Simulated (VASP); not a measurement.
Input of a VASP 6.6.1 run:

File INCAR:

```
PREC = Accurate
ENCUT = 520
EDIFF = 1E-6
ISMEAR = 0
SIGMA = 0.02
LREAL = Auto
LASPH = T
NELM = 100
ALGO = Normal
ISIF = 2
LWAVE = F
LCHARG = F
GGA = PE
NELECT = 224.0
NBANDS = 146
LUSENCCL = F
```

KPOINTS

```
Automatic mesh
0
Gamma
  2 2 2
```

POSCAR

```
KSi54
1.0
    8.2051406440      0.0000000000      8.2051406440
    8.2051406440      8.2051406440      0.0000000000
    0.0000000000      8.2051406440      8.2051406440
Si K
54 1
Direct
    0.2447425446      0.2447474196      0.2447042759
    0.2543328738      0.5660313700      0.2542949707
    0.2512226895      0.9105814055      0.2511857614
    0.5660255200      0.2543376269      0.2542957020
    0.5832216908      0.5832266877      0.2504399485
    0.5829498491      0.9161664408      0.2501862660
    0.9105761040      0.2512279910      0.2511855786
    0.9161618705      0.5829545412      0.2501860832
    0.9049032579      0.9049089860      0.2815873122
    0.2543333004      0.2543375660      0.5659886529
    0.2504776687      0.5832263830      0.5831844581
    0.2502236816      0.9161671720      0.5829118241
    0.5832218127      0.2504818734      0.5831847628
    0.5829860459      0.5829907990      0.5829492397
    0.5819401772      0.9170524098      0.5819032491
    0.9161625408      0.2502284347      0.5829120679
    0.9170484488      0.5819446256      0.5819023350
    0.9176669635      0.9176718385      0.5887800965
    0.2512222020      0.2512276863      0.9105396024
    0.2502230113      0.5829545412      0.9161242112
    0.2816241184      0.9049083766      0.9048674267
    0.5829500928      0.2502279472      0.9161241502
    0.5819402381      0.5819453568      0.9170103020
    0.5888169636      0.9176723869      0.9176302183
    0.9049027094      0.2816299074      0.9048673657
    0.9176668416      0.5888226308      0.9176295479
    0.9206694715      0.9206739808      0.9206308371
    0.1612116181      0.1612172243      0.1611752994
    0.1655583443      0.4943368647      0.1655206850
    0.1793083219      0.8078668347      0.1792701751
    0.4943320506      0.1655629146      0.1655206241
    0.5005951974      0.5005999505      0.1662329824
    0.5005216459      0.8325310676      0.1669406485
    0.8078606190      0.1793133188      0.1792711501
    0.8325260098      0.5005270693      0.1669399782
    0.8322496586      0.8322545336      0.1744029215
    0.1655589537      0.1655635849      0.4942937210
    0.1662708854      0.5006000723      0.5005576599
    0.1669773328      0.8325305801      0.5004849616
    0.5005955630      0.1662749073      0.5005580255
    0.4998220235      0.4998261673      0.4997843642
    0.4996388457      0.8322781164      0.4996015520
    0.8325260707      0.1669824515      0.5004848397
    0.8322733023      0.4996435379      0.4996013692
    0.8274321909      0.8274365784      0.5208152651
    0.1793086875      0.1793127094      0.8078239347
    0.1669770891      0.5005266428      0.8324885333
    0.1744400934      0.8322547774      0.8322119993
    0.5005211584      0.1669826953      0.8324891426
    0.4996385410      0.4996434160      0.8322364962
    0.5208521323      0.8274371269      0.8273952019
    0.8322500243      0.1744449684      0.8322121212
    0.8274320081      0.5208578604      0.8273941051
    0.8378526705      0.8378581548      0.8378154986
    0.0241370025      0.0241430962      0.0240998307
```

Potentials or basis: VASP PAW PBE potentials, release 64 (Si, K_sv).

Command:

```console
$ cat potpaw_PBE.64/Si/POTCAR potpaw_PBE.64/K_sv/POTCAR > POTCAR
$ mpirun -np 1 vasp_std > vasp.out
```

Problem. What does it give for the largest force?

Solution. 1.627 eV/Å.

Forces on the atoms (eV/Å):
```
Si   0.014  0.014  0.014
Si   0.062  0.062 -0.064
Si   0.053  0.053  0.046
Si   0.062 -0.064  0.062
Si   0.003  0.001  0.001
Si   0.004  0.005  0.012
Si   0.053  0.046  0.053
Si   0.004  0.012  0.005
Si   0.089  0.082  0.082
Si  -0.064  0.062  0.062
Si   0.001  0.003  0.001
Si   0.005  0.004  0.012
Si   0.001  0.001  0.003
Si   0.000  0.000  0.000
Si   0.005  0.005 -0.005
Si   0.005  0.012  0.004
Si   0.005 -0.005  0.005
Si   0.010  0.004  0.004
Si   0.046  0.053  0.053
Si   0.012  0.004  0.005
Si   0.082  0.089  0.082
Si   0.012  0.005  0.004
Si  -0.005  0.005  0.005
Si   0.004  0.010  0.004
Si   0.082  0.082  0.089
Si   0.004  0.004  0.010
Si  -0.071 -0.071 -0.071
Si   0.023  0.023  0.023
Si   0.017  0.017  0.012
Si   0.146  0.146 -0.003
Si   0.017  0.012  0.017
Si  -0.010  0.002  0.002
Si   0.009  0.002  0.021
Si   0.146 -0.003  0.146
Si   0.009  0.021  0.002
Si  -0.034  0.025  0.025
Si   0.012  0.017  0.017
Si   0.002 -0.010  0.002
Si   0.002  0.009  0.021
Si   0.002  0.002 -0.010
Si   0.000  0.000  0.000
Si   0.003  0.003 -0.004
Si   0.002  0.021  0.009
Si   0.003 -0.004  0.003
Si   0.009  0.018  0.018
Si  -0.003  0.146  0.146
Si   0.021  0.009  0.002
Si   0.025 -0.034  0.025
Si   0.021  0.002  0.009
Si  -0.004  0.003  0.003
Si   0.018  0.009  0.018
Si   0.025  0.025 -0.034
Si   0.018  0.018  0.009
Si  -0.016 -0.016 -0.016
K   -0.939 -0.939 -0.939
```

Caveat: the cell carries a net charge on a neutralising background, which shifts energy and pressure.

Time and hardware: the PBE single point behind this (55 atoms in its input) needed 2.2 min (wall time) on one NVIDIA H100 GPU, with one MPI rank of AMD EPYC 7R13 (Zen 3). The host and GPU were shared with other jobs.
